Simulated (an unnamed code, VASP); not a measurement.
**LaH: VASP beside the unnamed code**

```
CELL_PARAMETERS angstrom
4.04506 0.00000 0.00000
-2.02253 3.50313 0.00000
0.00000 0.00000 6.24473
ATOMIC_POSITIONS crystal
La 0.66667 0.33333 0.73376
La 0.33333 0.66667 0.26624
H 0.66667 0.33333 0.33956
H 0.33333 0.66667 0.66044
```

Change from the starting cell: species swapped into the GdBr type (P-3m1, No. 164).

Alike in both runs: functional PBE; k mesh 12 × 12 × 6; occupations gaussian, width 0.1 eV; no spin polarisation.

The unnamed code relaxed the structure, and its values are those at the end. VASP's run is a single point on that final structure, the one shown.

|  | VASP | unnamed code |
| --- | --- | --- |
| version | VASP 6.6.1 | unnamed code |
| potentials or method | VASP PAW PBE potentials, release 64 (La, H) | scalar-relativistic, plane waves, PAW |
| plane-wave cutoff (eV) | 520 | 420 |
| valence electrons in the cell | 24 | 24 |

```tsv
	VASP	unnamed code	unnamed code less VASP
gap on the k mesh at the Fermi level (eV)	none	none	-
pressure (GPa)	-0.1	0.0	+0.08
rms of the force components (eV/Å)	0.003	0.000	-0.0027
```

A gap of «none» marks a metal or a gap that the smearing closes. The functional is the same, so the differences come from potentials, cutoffs and numerics.

Spin-orbit coupling is off throughout.

Cost of the runs:

|  | VASP | unnamed code |
| --- | --- | --- |
| wall time | not given | 54 s |
| run on | 1 core | 1 thread |
| processor | virtual AMD Turin | Arm Neoverse V1 |
| launch command | `mpirun -np 1 vasp_std > vasp.out` | `dft run input.yaml --threads 1 --pin off --max-ram 2560MiB --backend cpu --events-out ev --progress --plain --runs-dir out` |

Each time is that of a single run on a shared host, so it is rough. The unnamed code's time covers its whole relaxation, of 5 steps. The unnamed code was a development build. These times show the scale of the cost.
